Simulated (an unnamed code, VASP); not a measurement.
# One calculation of BaS4, two programs

```
CELL_PARAMETERS angstrom
5.33009 0.00000 0.00000
0.00000 5.33009 0.00000
0.00000 0.00000 7.53789
ATOMIC_POSITIONS crystal
Ba 0.00000 0.00000 0.00000
S 0.50000 0.00000 0.25000
S 0.00000 0.50000 0.75000
S 0.50000 0.00000 0.75000
S 0.00000 0.50000 0.25000
```

Change from the starting cell: ordered vacancies on the cation sites of fluorite (P4/mmm, No. 123).

Alike in both runs: task relaxation of cell and atoms; functional PBE; k mesh 4 × 4 × 2; occupations gaussian, width 0.1 eV; no spin polarisation.

|  | VASP | unnamed code |
| --- | --- | --- |
| version | VASP 6.6.1 | unnamed code |
| potentials or method | VASP PAW PBE potentials, release 64 (Ba_sv, S), cutoff 600 eV | scalar-relativistic, plane waves, PAW |
| valence electrons in the cell | 34 | 34 |

The unnamed code gave:

| Quantity | Value |
| --- | --- |
| gap on the k mesh at the Fermi level, each at its own relaxed structure (eV) | none |
| relaxed volume (Å³/atom) | 31.71 |
| relaxed cell length with the largest relative difference (Å) | 5.346 |

Question: What did VASP give for the same quantities?

Answer: gap on the k mesh at the Fermi level, each at its own relaxed structure (eV): none; relaxed volume (Å³/atom): 32.22; relaxed cell length with the largest relative difference (Å): 5.388.

A gap of «none» marks a metal or a gap that the smearing closes.

The k mesh is coarse, so the values compare programs but aren't converged. Spin-orbit coupling is off throughout. Noted on VASP's run: the volume moved by over 15 %.

How long it took:

|  | VASP | unnamed code |
| --- | --- | --- |
| wall time | not given | 49 s |
| run on | 1 core | 1 thread |
| processor | AMD EPYC 7R13 (Zen 3) | Arm Neoverse V1 |
| launch command | `mpirun -np 1 vasp_std > vasp.out` | `dft run input.yaml --threads 1 --pin off --max-ram 2048MiB --backend cpu --events-out ev --progress --plain --runs-dir out` |

Each time is that of a single run on a shared host, so it is rough. The unnamed code's time covers its whole relaxation, of 13 steps. The unnamed code was a development build.
